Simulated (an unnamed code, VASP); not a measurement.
## Two plane-wave programs on Ta2SiI2

INCAR

```
SYSTEM = Ta2SiI2
PREC     = Accurate       ! precision mode
ENCUT    = 520            ! plane-wave cutoff, eV
EDIFF    = 1E-6           ! SCF threshold, eV
ISMEAR   = 0              ! smearing method
SIGMA    = 0.1            ! smearing width, eV
LREAL    = .FALSE.        ! projectors in reciprocal space
LASPH    = .TRUE.         ! aspherical terms in the spheres
NELM     = 60             ! most SCF steps
ALGO     = Normal         ! electronic algorithm
ISIF     = 2              ! what is computed and relaxed
LWAVE    = .FALSE.        ! write WAVECAR
LCHARG   = .FALSE.        ! write CHGCAR
GGA      = PE             ! functional
NBANDS   = 28             ! bands
```

File KPOINTS:

```
Automatic mesh
0
G
  4 4 4
  0 0 0
```

The input POSCAR:

```
Ta2SiI2
1.0
    4.8322353000      0.0000000000      0.0000000000
    0.0000000000      4.8322353000      0.0000000000
    0.0000000000      0.0000000000      6.5547849100
Ta Si I
2 1 2
Direct
    0.0000000000      0.5000000000      0.5000000000
    0.5000000000      0.0000000000      0.5000000000
    0.0000000000      0.0000000000      0.0000000000
    0.5000000000      0.5000000000      0.2399999900
    0.5000000000      0.5000000000      0.7600000100
```

Input for the unnamed code:

```yaml
crystal:
  lattice:
    - [4.8322353, 0.0, 0.0]
    - [0.0, 4.8322353, 0.0]
    - [0.0, 0.0, 6.55478491]
  atoms:
    - { symbol: Ta, position: [0.0, 0.5, 0.5] }
    - { symbol: Ta, position: [0.5, 0.0, 0.5] }
    - { symbol: Si, position: [0.0, 0.0, 0.0] }
    - { symbol: I, position: [0.5, 0.5, 0.23999999] }
    - { symbol: I, position: [0.5, 0.5, 0.76000001] }
basis:
  ecutwfc: 420
kpoints:
  mp_grid: { grid: [4, 4, 4] }
hamiltonian:
  xc: pbe
scf:
  occupations: { method: gaussian, width: 0.1 }
  lower_state_search: "off"
output:
  forces: true
  stress: true
  eigenvalues: true
```

Change from the starting cell: species swapped into the CeMg2Si2 type (P4/mmm, No. 123).

Alike in both runs: task single point; functional PBE; k mesh 4 × 4 × 4; occupations gaussian, width 0.1 eV; no spin polarisation.

|  | VASP | unnamed code |
| --- | --- | --- |
| version | VASP 6.6.1 | unnamed code |
| potentials or method | VASP PAW PBE potentials, release 64 (Ta_pv, Si, I) | scalar-relativistic, plane waves, PAW |
| plane-wave cutoff (eV) | 520 | 420 |
| valence electrons in the cell | 40 | 64 |

```tsv
	VASP	unnamed code	unnamed code less VASP
gap on the k mesh at the Fermi level (eV)	none	none	-
pressure (GPa)	-9.2	-9.2	+0.02
traceless stress, the component that is largest in VASP (GPa)	7.48	7.48	+0.003
rms of the force components (eV/Å)	0.484	0.484	+0.0009
```

Atom by atom the forces differ by 0.001 eV/Å (rms over components). A gap of «none» marks a metal or a gap that the smearing closes. The functional is the same, so the differences come from potentials, cutoffs and numerics. VASP's potentials hold 40 valence electrons a cell and the unnamed code's 64, so a difference there can come from the potentials and not from the codes.

Spin-orbit coupling is off throughout.

How long it took:

|  | unnamed code | VASP |
| --- | --- | --- |
| wall time | 5.3 s | not given |
| run on | 1 thread | 1 core |
| processor | Arm Neoverse V2 | virtual AMD Turin |
| launch command | `dft run input.yaml --threads 1 --pin off --max-ram 2560MiB --backend cpu --events-out ev --progress --plain --runs-dir out` | `mpirun -np 1 vasp_std > vasp.out` |

Each time is that of a single run on a host shared with other jobs, which can slow it. A time includes anything else that the run computed. The unnamed code was a development build.
